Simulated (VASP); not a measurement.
Input of a VASP 6.6.1 run:

The input INCAR:

```
PREC     = Accurate       # precision mode
ENCUT    = 520            # plane-wave cutoff, eV
EDIFF    = 1E-7           # SCF threshold, eV
ISMEAR   = 0              # smearing method
SIGMA    = 0.1            # smearing width, eV
LREAL    = F              # projectors in reciprocal space
LASPH    = T              # aspherical terms in the spheres
NELM     = 150            # most SCF steps
ALGO     = Normal         # electronic algorithm
ISIF     = 2              # what is computed and relaxed
LWAVE    = F              # write WAVECAR
LCHARG   = F              # write CHGCAR
ISPIN    = 2              # spin polarisation
MAGMOM   = 0.37 0.17 0.17 0.17 3.33 # initial moments
LORBIT   = 11             # projections on sites
LMAXMIX  = 4              # l up to which the mixer works
GGA      = PE             # functional
NBANDS   = 41             # bands
```

File KPOINTS:

```
regular mesh
0
Gamma
  8 8 8
```

POSCAR

```
Sc4Mo
1.0
    4.9678883174      0.0000000000      0.0000000000
    0.0000000000      4.9678883174      0.0000000000
    0.0000000000      0.0000000000      4.9678883174
Sc Mo
4 1
Direct
    0.5000000000      0.5000000000      0.5000000000
    0.0000000000      0.5000000000      0.5000000000
    0.5000000000      0.0000000000      0.5000000000
    0.5000000000      0.5000000000      0.0000000000
    0.0000000000      0.0000000000      0.0000000000
```

Potentials or basis: VASP PAW PBE potentials, release 64 (Sc_sv, Mo_sv).

Command:

```console
$ cat potpaw_PBE.64/Sc_sv/POTCAR potpaw_PBE.64/Mo_sv/POTCAR > POTCAR
$ mpirun -np 1 vasp_std > vasp.out
```

(1) Estimate the pressure.

(2) Predict the net moment.

(3) What does it give for the site moments?

Results:

(1) 0.1 GPa.

(2) 4.42 μB per cell.

(3) Sc +0.47, +0.20 (each value once); Mo +2.77 μB.

Cost: the PBE single point behind this (5 atoms in its input) took 18 min of wall time on one MPI rank of Intel Xeon 8481C. The host was shared, so the time is rough.
